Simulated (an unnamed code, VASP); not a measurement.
# CeO2 in VASP and in the unnamed code

```xyz
3
Lattice="0.0000 2.7117 2.7117 2.7117 0.0000 2.7117 2.7117 2.7117 0.0000" Properties=species:S:1:pos:R:3 pbc="T T T"
Ce    0.0000    0.0000    0.0000
O     1.3558    1.3558    1.3558
O     4.0675    4.0675    4.0675
```

Alike in both runs: task single point; functional HSE06; k mesh 4 × 4 × 4; occupations fermi-dirac, width 0.05 eV; no spin polarisation.

|  | VASP | unnamed code |
| --- | --- | --- |
| version | VASP 6.6.1 | unnamed-code development build |
| potentials or method | VASP PAW PBE potentials, release 64 (Ce, O), cutoff 520 eV | plane waves |
| valence electrons in the cell | 24 | 24 |

|  | VASP | unnamed code | unnamed code less VASP |
| --- | --- | --- | --- |
| gap on the k mesh at the Fermi level (eV) | 3.52 | 3.49 | -0.024 |

The functional is the same, so the differences come from potentials, cutoffs and numerics.

The k mesh is coarse, so the values compare programs but aren't converged. Neither program's run includes spin-orbit coupling.

The command was `mpirun -np 1 vasp_std > vasp.out`.
